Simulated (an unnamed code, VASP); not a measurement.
Ti in VASP and in the unnamed code

```
Ti
1.0
     3.25179    0.00000    0.00000
     0.00000    3.25179    0.00000
     0.00000    0.00000   17.75537
Ti
7
Direct
  0.50000 0.50000 0.22528
  0.00000 0.00000 0.31686
  0.50000 0.50000 0.40843
  0.00000 0.00000 0.50000
  0.50000 0.50000 0.59157
  0.00000 0.00000 0.68314
  0.50000 0.50000 0.77472
```

Alike in both runs: task single point; functional r2SCAN; k mesh 11 × 11 × 1; occupations gaussian, width 0.1 eV; no spin polarisation.

|  | VASP | unnamed code |
| --- | --- | --- |
| version | VASP 6.6.1 | unnamed code |
| potentials or method | VASP PAW PBE potentials, release 64 (Ti_sv) | scalar-relativistic, plane waves, PAW |
| plane-wave cutoff (eV) | 520 | 500 |
| valence electrons in the cell | 84 | 84 |

```tsv
	VASP	unnamed code	unnamed code less VASP
gap on the k mesh at the Fermi level (eV)	none	none	-
rms of the force components (eV/Å)	0.196	0.202	+0.0065
```

VASP's potentials were made for PBE, not for r2SCAN. Atom by atom the forces differ by 0.010 eV/Å (rms over components). A gap of «none» marks a metal or a gap that the smearing closes.

Cost of the runs:

|  | VASP | unnamed code |
| --- | --- | --- |
| wall time | not given | 9.9 s |
| run on | 1 core | 1 thread |
| processor | Intel Xeon 8259CL | AMD EPYC 9R45 (Zen 5) |
| launch command | `mpirun -np 1 vasp_std > vasp.out` | `dft run input.yaml --threads 1 --pin off --max-ram 2560MiB --backend cpu --events-out ev --progress --plain --runs-dir out` |

Each run was timed once on a host shared with other jobs, which can slow it. A time includes anything else that the run computed. The unnamed code was a development build.
